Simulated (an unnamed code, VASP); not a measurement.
## Two plane-wave programs on Ta2N

```
Ta N
1.0
     3.17030    0.00000    0.00000
    -1.58515    2.74556    0.00000
     0.00000    0.00000    4.82075
Ta N
2 1
Cartesian
  1.5851 0.9152 3.5981
  0.0000 1.8304 1.2227
  0.0000 0.0000 0.0000
```

Alike in both runs: task single point; functional PBEsol; k mesh 18 × 18 × 10; occupations gaussian, width 0.15 eV; no spin polarisation.

|  | VASP | unnamed code |
| --- | --- | --- |
| version | VASP 6.6.1 | unnamed code |
| potentials or method | VASP PAW PBE potentials, release 64 (Ta_pv, N) | scalar-relativistic, plane waves, PAW |
| plane-wave cutoff (eV) | 520 | 520 |
| valence electrons in the cell | 27 | 31 |

```csv
,VASP,unnamed code,unnamed code less VASP
gap on the k mesh at the Fermi level (eV),none,none,-
pressure (GPa),-14.9,-15.3,-0.44
"traceless stress, the component that is largest in VASP (GPa)",3.82,3.92,+0.095
rms of the force components (eV/Å),0.227,0.248,+0.0216
```

VASP's potentials were made for PBE, not for PBEsol, and the unnamed code warns of the same on its side. Atom by atom the forces differ by 0.022 eV/Å (rms over components). A gap of «none» marks a metal or a gap that the smearing closes. VASP's potentials hold 27 valence electrons a cell and the unnamed code's 31, so a difference there can come from the potentials and not from the codes.

Neither program's run includes spin-orbit coupling.

Time and hardware:

- unnamed code: 6.3 s of wall time on 2 threads of an Intel Xeon 6975P-C (Granite Rapids), started by `dft run input.yaml --threads 2 --pin off --max-ram 4096MiB --backend cpu --events-out ev --progress --plain --runs-dir out`.

Each time is that of a single run on a shared host, so it is rough. A run may also have computed things that aren't shown. The unnamed code was a development build.
